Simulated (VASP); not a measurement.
# Zr2BN3 (Amm2) in VASP: further runs

Runs on Zr2BN3. Level: PBE. Tasks: relaxation of cell and atoms, single point.

Everything below comes from runs of VASP 6.6.1. Logs are shortened: lines on timing, memory, paths and dates and some standing lists are left out, and cuts for length are marked.

### Step 1. The cell of the first run

Symmetry: Amm2, No. 38, orthorhombic system. The conventional cell has a = 3.304 Å, b = 3.017 Å, c = 13.156 Å, α = 90.00°, β = 90.00°, γ = 90.00°. Zr (site symmetry mm2) has 6 N at 2.20 to 2.28 Å within 2.9 Å. Zr (site symmetry mm2) has 7 N at 2.27 to 2.40 Å and 4 B at 2.53 Å and 2 Zr at 3.02 Å within 3.1 Å. Within 2.0 Å of B (site symmetry mm2) lie 3 N at 1.53 to 1.61 Å. N (site symmetry mm2) has 2 B at 1.61 Å within 2.1 Å. N (site symmetry mm2) has 1 B at 1.53 Å within 2.0 Å. N (site symmetry mm2) has 5 Zr at 2.25 to 2.37 Å and 6 N at 3.01 to 3.02 Å within 3.1 Å.

### Step 2. Relaxation of cell and atoms, PBE

The input, INCAR:

```
SYSTEM = Zr2BN3
ALGO     = Fast           ! electronic algorithm
EDIFF    = 1E-6           ! SCF threshold, eV
EDIFFG   = -0.01          ! ionic threshold
ENCUT    = 600            ! plane-wave cutoff, eV
GGA      = PE             ! functional
IBRION   = 2              ! ionic algorithm
ISIF     = 3              ! what is computed and relaxed
ISMEAR   = 0              ! smearing method
LASPH    = .TRUE.         ! aspherical terms in the spheres
LCHARG   = .FALSE.        ! write CHGCAR
LREAL    = .FALSE.        ! projectors in reciprocal space
LWAVE    = .FALSE.        ! write WAVECAR
NELM     = 60             ! most SCF steps
NSW      = 100            ! ionic steps
PREC     = Accurate       ! precision mode
SIGMA    = 0.1            ! smearing width, eV
```

The input, KPOINTS:

```
k-points
0
G
  12 12 12
  0 0 0
```

The input, POSCAR:

```
Zr2BN3
1.0
    3.3044365740      0.0000000000      0.0000000000
    0.0000000000      1.5086047471      6.5780319946
    0.0000000000     -1.5086047471      6.5780319946
Zr B N
2 1 3
Direct
    0.5000000000      0.4936734796      0.4936734796
    0.0000000000      0.7991414405      0.7991414405
    0.5000000000      0.2099978334      0.2099978334
    0.5000000000      0.6667043735      0.6667043735
    0.5000000000      0.3261784007      0.3261784007
    0.0000000000      0.9794158748      0.9794158748
```

Potentials or basis: VASP PAW PBE potentials, release 64 (Zr_sv, B, N).

Started as:

```sh
$ cat potpaw_PBE.64/Zr_sv/POTCAR potpaw_PBE.64/B/POTCAR potpaw_PBE.64/N/POTCAR > POTCAR
$ mpirun -np 1 vasp_std > vasp.out
```

OUTCAR:

```text
SYSTEM = Zr2BN3
   EDIFF = 1E-6
   EDIFFG = -0.01
   ENCUT = 600
   GGA = PE
   IBRION = 2
   ISIF = 3
   ISMEAR = 0
   LASPH = .TRUE.
   LREAL = .FALSE.
   NELM = 60
   NSW = 100
   PREC = Accurate

 ion  position               nearest neighbor table
   1  0.500  0.494  0.494-   5 2.20   6 2.25   6 2.25   6 2.25   6 2.25   4 2.28   2 3.40   2 3.40
                             2 3.40   2 3.40
   2  0.000  0.799  0.799-   5 2.27   5 2.27   5 2.27   5 2.27   6 2.37   4 2.40   4 2.40   3 2.53
                             3 2.53   3 2.53   3 2.53   1 3.40   1 3.40   1 3.40   1 3.40
   3  0.500  0.210  0.210-   5 1.53   4 1.61   4 1.61   2 2.53   2 2.53   2 2.53   2 2.53
   4  0.500  0.667  0.667-   3 1.61   3 1.61   1 2.28   2 2.40   2 2.40
   5  0.500  0.326  0.326-   3 1.53   1 2.20   2 2.27   2 2.27   2 2.27   2 2.27
   6  0.000  0.979  0.979-   1 2.25   1 2.25   1 2.25   1 2.25   2 2.37

  LATTYP: Found a base centered orthorhombic cell.
 ALAT       =     3.0172094942
 B/A-ratio  =     4.3603415721
 C/A-ratio  =     1.0951962667

  Lattice vectors:

 A1 = (   0.0000000000,   1.5086047471,  -6.5780319946)
 A2 = (   0.0000000000,   1.5086047471,   6.5780319946)
 A3 = (   3.3044365740,   0.0000000000,   0.0000000000)

Analysis of symmetry for initial positions (statically):
=====================================================================
 Subroutine PRICEL returns:
 Original cell was already a primitive cell.

 Routine SETGRP: Setting up the symmetry group for a
 base centered orthorhombic supercell.

 Subroutine GETGRP returns: Found  4 space group operations
 (whereof  4 operations were pure point group operations)
 out of a pool of  8 trial point group operations.

The static configuration has the point symmetry C_2v.

Analysis of symmetry for dynamics (positions and initial velocities):
=====================================================================
 Subroutine PRICEL returns:
 Original cell was already a primitive cell.

 Routine SETGRP: Setting up the symmetry group for a
 base centered orthorhombic supercell.

 Subroutine GETGRP returns: Found  4 space group operations
 (whereof  4 operations were pure point group operations)
 out of a pool of  8 trial point group operations.

The dynamic configuration has the point symmetry C_2v.

 Subroutine INISYM returns: Found  4 space group operations
 (whereof  4 operations are pure point group operations),
 and found     1 'primitive' translations

----------------------------------------------------------------------------------------

[... 113 lines left out ...]
   EMIN   =  10.00;   EMAX   =-10.00  energy-range for DOS
   EFERMI =   0.00;   METHOD = LEGACY
   ISMEAR =     0;   SIGMA  =   0.10  broadening in eV -4-tet -1-fermi 0-gaus
   EFERMI_NEDOS =   21; number of points for ismear=-14 and -15
   IALGO  =     68    algorithm
   IMIX   =      4    mixing-type and parameters
     AMIX     =   0.40;   BMIX     =  1.00
     AMIX_MAG =   1.60;   BMIX_MAG =  1.00
  volume/ion in A,a.u.               =      10.93        73.76
  Fermi-wavevector in a.u.,A,eV,Ry     =   1.411102  2.666595 27.092028  1.991208
  Thomas-Fermi vector in A             =   2.532988
   LORBIT       =      0    0 simple, 1 ext, 2 COOP (PROOUT), +10 PAW based schemes
   GGA     = PE    functional components
   LHFCALC =     F    Hartree Fock is set to
   AEXX    =    0.0000 exact exchange contribution
   IVDW    =     0    specifies the selected vdW correction
   LEPSILON=     F    determine dielectric tensor
   LRPA    =     F    only Hartree local field effects (RPA)
 conjugate gradient relaxation of ions
 non-spin polarized calculation
 RMM-DIIS sequential band-by-band and
 Gauss-broadening in eV      SIGMA  =   0.10
  energy-cutoff  :      600.00
  volume of cell :       65.58
 maximum number of plane-waves:      2212
 NGX is ok and might be reduce to    28

--------------------------------------- Ionic step        1  -------------------------------------------

 number of electron      42.0000001 magnetization

 Free energy of the ion-electron system (eV)
  ---------------------------------------------------
  ext. energy  EPLUGINS =         0.00000000
  ---------------------------------------------------
  free energy    TOTEN  =       -55.92762792 eV

  energy without entropy =      -55.92313398  energy(sigma->0) =      -55.92538095

------------------------ aborting loop because EDIFF is reached ----------------------------------------

  FORCE on cell =-STRESS in cart. coord.  units (eV):
  Direction    XX          YY          ZZ          XY          YZ          ZX
  --------------------------------------------------------------------------------------
  -------------------------------------------------------------------------------------
  Total        0.1024685      0.0035771     -0.0037983      0.0000000      0.0000000      0.0000000
  in kB        2.5032366      0.0873870     -0.0927910      0.0000000      0.0000000      0.0000000
  external PRESSURE =       0.8326109 kB  Pullay stress =       0.0000000 kB
[... 187 lines left out ...]
--------------------------------------- Ionic step        6  -------------------------------------------

 number of electron      42.0000000 magnetization

 Free energy of the ion-electron system (eV)
  ---------------------------------------------------
  ext. energy  EPLUGINS =         0.00000000
  ---------------------------------------------------
  free energy    TOTEN  =       -55.92887494 eV

  energy without entropy =      -55.92395875  energy(sigma->0) =      -55.92641685

 E-fermi :  10.2302     XC(G=0): -11.9463

 val. band max:       10.2273398036   @ k =   0.5000  -0.3333   0.0833
 cond. band min:      10.2329396133   @ k =   0.5000  -0.1667   0.1667
 fundamental gap:      0.0055998098
 Fermi energy:        10.2301847569

 k-point     1 :       0.0000    0.0000    0.0000
  band No.  band energies     occupation
      1     -39.5664      2.00000
      2     -39.3911      2.00000
      3     -17.9900      2.00000
      4     -17.4966      2.00000
      5     -17.4556      2.00000
      6     -17.3347      2.00000
[... 661 lines left out ...]
     24      12.0329      0.00000
     25      12.5772      0.00000

 [... further k-points ...]

------------------------ aborting loop because EDIFF is reached ----------------------------------------

  FORCE on cell =-STRESS in cart. coord.  units (eV):
  Direction    XX          YY          ZZ          XY          YZ          ZX
  --------------------------------------------------------------------------------------
  -------------------------------------------------------------------------------------
  Total       -0.0078400     -0.0211494     -0.0122789      0.0000000      0.0000000      0.0000000
  in kB       -0.1914022     -0.5163303     -0.2997704      0.0000000      0.0000000      0.0000000
  external PRESSURE =      -0.3358343 kB  Pullay stress =       0.0000000 kB
[... 21 lines left out ...]
  FREE ENERGIE OF THE ION-ELECTRON SYSTEM (eV)
  ---------------------------------------------------
  free  energy   TOTEN  =       -55.9288749379 eV

  energy  without entropy=      -55.9239587536  energy(sigma->0) =      -55.92641685

 reached required accuracy - stopping structural energy minimisation
```

CONTCAR:

```text
Zr2BN3
   1.00000000000000
     3.3069526015931254    0.0000000000000000    0.0000000000000000
     0.0000000000000000    1.5081507807133949    6.5792662383265963
     0.0000000000000000   -1.5081507807133949    6.5792662383265963
  Zr              B               N
     2     1     3
Direct
     0.5000000000000000    0.4938978891353666    0.4938978891353666
     0.0000000000000000    0.7999238226900458    0.7999238226900458
     0.5000000000000000    0.2098134882417189    0.2098134882417189
     0.5000000000000000    0.6666838996797703    0.6666838996797703
     0.5000000000000000    0.3258832007562750    0.3258832007562750
     0.0000000000000000    0.9789091019968212    0.9789091019968212

  0.00000000E+00  0.00000000E+00  0.00000000E+00
  0.00000000E+00  0.00000000E+00  0.00000000E+00
  0.00000000E+00  0.00000000E+00  0.00000000E+00
  0.00000000E+00  0.00000000E+00  0.00000000E+00
  0.00000000E+00  0.00000000E+00  0.00000000E+00
  0.00000000E+00  0.00000000E+00  0.00000000E+00
```

It took 71 min on 1 thread of Oxide Virtual Turin-like, shared host; peak memory 0.69 GiB.

What came out:

| Quantity | Value |
| --- | --- |
| Free energy | -55.9289 eV |
| Relaxed volume | 10.94 Å³/atom |
| Relaxed cell | a = 3.307 Å, b = 6.750 Å, c = 6.750 Å, α = 25.82°, β = 90.00°, γ = 90.00° |
| Space group after relaxing (to 0.1 Å) | Amm2 (No. 38) |
| Energy gained by relaxing | 0.2 meV/atom |
| Ionic steps | 6 |
| Pressure after relaxing | 0.0 GPa |
| Largest force after relaxing | 0.008 eV/Å |
| Band gap on the k mesh | zero (bands 21 and 22 overlap by 2.97 eV) |

Forces on the atoms (eV/Å):
```
Zr   0.000  0.000 -0.002
Zr   0.000  0.000 -0.002
B    0.000  0.000  0.005
N    0.000  0.000  0.008
N    0.000  0.000 -0.001
N    0.000  0.000 -0.008
```

The path:
```tsv
step	energy change (eV)	largest force (eV/Å)	pressure (GPa)	volume (Å³)
1	0.0000	0.1273	0.08	65.58
2	-0.0010	0.0503	-0.06	65.64
3	-0.0010	0.0473	-0.08	65.65
4	-0.0012	0.0127	0.05	65.60
5	-0.0012	0.0130	0.04	65.60
6	-0.0012	0.0079	-0.03	65.63
```

Final structure:
```xyz
6
Lattice="3.3070 0.0000 0.0000 0.0000 1.5082 6.5793 0.0000 -1.5082 6.5793" Properties=species:S:1:pos:R:3 pbc="T T T"
Zr    1.6535    0.0000    6.4990
Zr    0.0000    0.0000   10.5258
B     1.6535    0.0000    2.7608
N     1.6535    0.0000    8.7726
N     1.6535    0.0000    4.2881
N     0.0000    0.0000   12.8810
```

Levels at points of the mesh, in eV from the Fermi level:
| k point | band 19 | band 20 | band 21 | band 22 | band 23 | band 24 |
| --- | --- | --- | --- | --- | --- | --- |
| (0.00, 0.00, 0.00) | -2.46 | -2.28 | -1.86 | -1.74 | 1.11 | 2.03 |
| (0.50, 0.00, 0.00) | -4.39 | -3.31 | 1.09 | 1.87 | 2.56 | 2.58 |
| (0.00, 0.50, 0.00) | -3.91 | -3.53 | 0.85 | 1.23 | 2.13 | 2.66 |
| (0.50, 0.50, 0.00) | -3.18 | -2.73 | -2.59 | 0.02 | 1.08 | 3.28 |
| (0.00, 0.50, 0.50) | -2.73 | -2.42 | -1.90 | -1.87 | 1.05 | 1.54 |
| (0.50, 0.50, 0.50) | -4.39 | -4.21 | 0.96 | 1.76 | 2.32 | 2.48 |

### Step 3. Single point, PBE, collinear spin

The input, INCAR:

```
PREC = Accurate ; ENCUT = 600
EDIFF = 1E-6 ; ISMEAR = 0
SIGMA = 0.1 ; LREAL = F
LASPH = T ; NELM = 200
ALGO = Normal ; ISIF = 2
LWAVE = F ; LCHARG = F
ISPIN = 2 ; MAGMOM = 1 1 0 0 0 0
LORBIT = 11 ; LMAXMIX = 4
GGA = PE ; NBANDS = 34
GGA_COMPAT = F
```

The input, KPOINTS:

```
Automatic mesh
0
Gamma
  6 6 6
```

POSCAR is that of step 2.

Potentials or basis: VASP PAW PBE potentials, release 64 (Zr_sv, B, N).

Started as:

```sh
$ cat potpaw_PBE.64/Zr_sv/POTCAR potpaw_PBE.64/B/POTCAR potpaw_PBE.64/N/POTCAR > POTCAR
$ mpirun -np 1 vasp_std > vasp.out
```

OUTCAR:

```text
PREC = Accurate
   ENCUT = 600
   EDIFF = 1E-6
   ISMEAR = 0
   LREAL = F
   LASPH = T
   NELM = 200
   ISIF = 2
   ISPIN = 2
   LORBIT = 11
   GGA = PE

 ion  position               nearest neighbor table
   1  0.500  0.494  0.494-   5 2.20   6 2.25   6 2.25   6 2.25   6 2.25   4 2.28   2 3.40   2 3.40
                             2 3.40   2 3.40
   2  0.000  0.799  0.799-   5 2.27   5 2.27   5 2.27   5 2.27   6 2.37   4 2.40   4 2.40   3 2.53
                             3 2.53   3 2.53   3 2.53   1 3.40   1 3.40   1 3.40   1 3.40
   3  0.500  0.210  0.210-   5 1.53   4 1.61   4 1.61   2 2.53   2 2.53   2 2.53   2 2.53
   4  0.500  0.667  0.667-   3 1.61   3 1.61   1 2.28   2 2.40   2 2.40
   5  0.500  0.326  0.326-   3 1.53   1 2.20   2 2.27   2 2.27   2 2.27   2 2.27
[... 1979 lines left out ...]
      0.00000      0.00000     10.51356         0.000000      0.000000      0.009087
      1.65222      0.00000      2.76274         0.000000      0.000000     -0.076396
      1.65222      0.00000      8.77121         0.000000      0.000000     -0.001401
      1.65222      0.00000      4.29122         0.000000      0.000000      0.056556
      0.00000      0.00000     12.88526         0.000000      0.000000      0.002271
 -----------------------------------------------------------------------------------
    total drift:                                0.000000     -0.000000      0.000130

  FREE ENERGIE OF THE ION-ELECTRON SYSTEM (eV)
  ---------------------------------------------------
  free  energy   TOTEN  =       -55.9551708267 eV

  energy  without entropy=      -55.9513266242  energy(sigma->0) =      -55.95324873

 total charge

# of ion       s       p       d       tot
------------------------------------------
    1        2.182   6.049   1.545   9.776
    2        2.155   6.031   1.745   9.932
    3        0.633   1.238   0.000   1.872
    4        1.208   2.534   0.000   3.742
    5        1.239   2.594   0.000   3.833
    6        1.248   2.453   0.000   3.701
--------------------------------------------------
tot          8.666  20.899   3.290  32.855

 magnetization (x)

# of ion       s       p       d       tot
------------------------------------------
    1       -0.000   0.000  -0.000  -0.000
    2       -0.000   0.000  -0.000  -0.000
    3       -0.000  -0.000   0.000  -0.000
    4        0.000   0.000   0.000   0.000
    5        0.000   0.000   0.000   0.000
    6        0.000   0.000   0.000   0.000
--------------------------------------------------
tot         -0.000   0.000  -0.000  -0.000
```

OSZICAR:

```text
N       E                     dE             d eps       ncg     rms          rms(c)
DAV:   1     0.356222519655E+03    0.35622E+03   -0.23879E+04  7072   0.139E+03
DAV:   2    -0.359946280903E+02   -0.39222E+03   -0.37477E+03  8244   0.385E+02
DAV:   3    -0.631453298212E+02   -0.27151E+02   -0.26853E+02 11022   0.911E+01
DAV:   4    -0.646752711689E+02   -0.15299E+01   -0.15248E+01 10094   0.168E+01
DAV:   5    -0.647147126400E+02   -0.39441E-01   -0.39438E-01  9636   0.240E+00    0.341E+01
DAV:   6    -0.560101057451E+02    0.87046E+01   -0.32207E+01  8798   0.313E+01    0.124E+01
DAV:   7    -0.560027821537E+02    0.73236E-02   -0.28449E+00  9400   0.891E+00    0.103E+01
DAV:   8    -0.559543460079E+02    0.48436E-01   -0.32594E-01  8476   0.321E+00    0.379E+00
DAV:   9    -0.559577088714E+02   -0.33629E-02   -0.54451E-02  9910   0.127E+00    0.110E+00
DAV:  10    -0.559546770877E+02    0.30318E-02   -0.14708E-02  8262   0.695E-01    0.319E-01
DAV:  11    -0.559550696504E+02   -0.39256E-03   -0.28249E-03  8626   0.351E-01    0.190E-01
DAV:  12    -0.559551648194E+02   -0.95169E-04   -0.38118E-04  8258   0.126E-01    0.496E-02
DAV:  13    -0.559551669930E+02   -0.21737E-05   -0.23637E-05  9218   0.314E-02    0.239E-02
DAV:  14    -0.559551688982E+02   -0.19052E-05   -0.40441E-06  7568   0.117E-02    0.902E-03
DAV:  15    -0.559551707178E+02   -0.18196E-05   -0.19784E-06  6984   0.824E-03    0.309E-03
DAV:  16    -0.559551708267E+02   -0.10892E-06   -0.28162E-07  4230   0.323E-03
   1 F= -.55955171E+02 E0= -.55953249E+02  d E =-.384420E-02  mag=    -0.0000
```

Run time: 14 min. Hardware: 1 thread of AMD EPYC 9755, shared host; peak memory 0.42 GiB.

What came out:

```yaml
Free_energy: -55.9552 eV
Pressure: -0.1 GPa
Largest_force: 0.076 eV/Å
Band_gap_on_the_k_mesh: zero (filled and empty bands overlap)
Net_moment: 0.00 μB per cell
Valence_electrons_inside_the_program's_atomic_spheres: Zr 9.78, 9.93; B 1.87; N 3.74, 3.83, 3.70
```

Forces in eV/Å, atoms in the order of the input:
```
Zr   0.000  0.000  0.010
Zr   0.000  0.000  0.009
B    0.000  0.000 -0.076
N    0.000  0.000 -0.001
N    0.000  0.000  0.057
N    0.000  0.000  0.002
```

The gap in the log of VASP goes by the Fermi energy; the results here count the filled bands.